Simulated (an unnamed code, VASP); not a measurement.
# Br: VASP beside the unnamed code

```xyz
4
Lattice="3.5561 -2.1275 0.0000 3.5561 2.1275 0.0000 0.0000 0.0000 8.7700" Properties=species:S:1:pos:R:3 pbc="T T T"
Br    3.5561   -1.5352    1.0154
Br    3.5561   -0.5922    5.4004
Br    3.5561    1.5352    7.7546
Br    3.5561    0.5922    3.3696
```

Alike in both runs: task single point; functional r2SCAN50; k mesh 5 × 5 × 2; occupations fermi-dirac, width 0.1 eV; no spin polarisation.

```csv
,VASP,unnamed code
version,VASP 6.6.1,unnamed code
potentials or method,"VASP PAW PBE potentials, release 64 (Br)","plane waves (500 eV) with PAW, scalar-relativistic"
plane-wave cutoff (eV),520,500
valence electrons in the cell,28,28
```

The unnamed code gave:

```
gap on the k mesh at the Fermi level (eV) : 5.44
```

Question: Estimate VASP's values.

Answer: gap on the k mesh at the Fermi level (eV): 5.45.

VASP's potentials were made for PBE, not for r2SCAN50.
